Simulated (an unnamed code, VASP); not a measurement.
## GaN: VASP beside the unnamed code

```
Ga N
1.0
    -3.18000    0.00000    0.00000
    -1.59000   -2.75396    0.00000
    -1.27200    0.00000   10.33200
Ga N
4 4
Direct
  0.97083 0.33333 0.90625
  0.17083 0.33333 0.40625
  0.60417 0.66667 0.15625
  0.40417 0.66667 0.65625
  0.29583 0.33333 0.09375
  0.09583 0.33333 0.59375
  0.52917 0.66667 0.34375
  0.32917 0.66667 0.84375
```

Alike in both runs: task single point; functional PBE; k mesh 10 × 10 × 3; occupations gaussian, width 0.05 eV; no spin polarisation.

|  | VASP | unnamed code |
| --- | --- | --- |
| version | VASP 6.6.1 | unnamed code |
| potentials or method | VASP PAW PBE potentials, release 64 (Ga_d, N), cutoff 520 eV | scalar-relativistic, plane waves, PAW |
| valence electrons in the cell | 72 | 72 |

|  | VASP | unnamed code | unnamed code less VASP |
| --- | --- | --- | --- |
| gap on the k mesh at the Fermi level (eV) | 1.23 | 1.23 | -0.005 |
| least direct gap on the mesh (eV) | 1.23 | 1.23 | -0.005 |
| pressure (GPa) | 6.1 | 6.0 | -0.06 |
| traceless stress, the component that is largest in VASP (GPa) | -5.40 | -5.41 | -0.007 |
| rms of the force components (eV/Å) | 0.371 | 0.373 | +0.0020 |

Atom by atom the forces differ by 0.004 eV/Å (rms over components).

Time and hardware:

|  | VASP | unnamed code |
| --- | --- | --- |
| wall time | not given | 23 s |
| run on | 1 core | 2 threads |
| processor | Intel Xeon 6975P-C (Granite Rapids) | Arm Neoverse V2 |
| launch command | `mpirun -np 1 vasp_std > vasp.out` | `dft run input.yaml --threads 2 --pin off --max-ram 5120MiB --backend cpu --events-out ev --progress --plain --runs-dir out` |

Each time is that of a single run on a host shared with other jobs, which can slow it. A time includes anything else that the run computed. The unnamed code was a development build. These times show the scale of the cost.
